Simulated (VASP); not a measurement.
Crystal: HfGe.

```xyz
2
Lattice="3.5008 0.0000 0.0000 0.0000 3.5008 0.0000 0.0000 0.0000 3.5008" Properties=species:S:1:pos:R:3 pbc="T T T"
Hf    0.0000    0.0000    0.0000
Ge    1.7504    1.7504    1.7504
```

```yaml
Program: VASP 6.6.1
Task: relaxation of cell and atoms
Functional: PBEsol-based screened hybrid with 25 % exact exchange
Potentials_or_basis: VASP PAW PBE potentials, release 64 (Hf_pv, Ge_d)
Cutoff: 620 eV
k_mesh: 4 × 4 × 4
Occupations: fermi-dirac, width 0.05 eV
Spin: no spin polarisation
```

At the start: pressure -15.3 GPa; volume 21.45 Å³/atom.

Q: Where does the relaxation end?

A: Over 4 steps the energy falls by 171.8 meV/atom and the volume is 18.27 Å³/atom (-14.8 %); space group Pm-3m (No. 221, to 0.1 Å) before and after.

Step by step:
```tsv
step	energy change (eV)	largest force (eV/Å)	pressure (GPa)	volume (Å³)
1	0.0000	0.0000	-15.25	42.91
2	0.0130	0.0000	23.30	31.43
3	-0.3428	0.0000	-0.93	36.80
4	-0.3436	0.0000	-0.01	36.55
```

Final structure:
```
Hf Ge
1.0
     3.31857    0.00000    0.00000
     0.00000    3.31857    0.00000
     0.00000    0.00000    3.31857
Hf Ge
1 1
Direct
  0.00000 0.00000 0.00000
  0.50000 0.50000 0.50000
```

Caveat: the k points lie up to 0.47 Å⁻¹ apart in the final cell, too coarse for converged energies and pressures of a metal; the PAW data sets were made with another functional, which shifts forces and pressure a little.

The VASP run behind this (2 atoms in its input) needed 22 min of wall time on 8 MPI ranks of AMD EPYC 7R13 (Zen 3). Command: `mpirun -np 8 vasp_std > vasp.out`. The host was shared, so the time is rough.
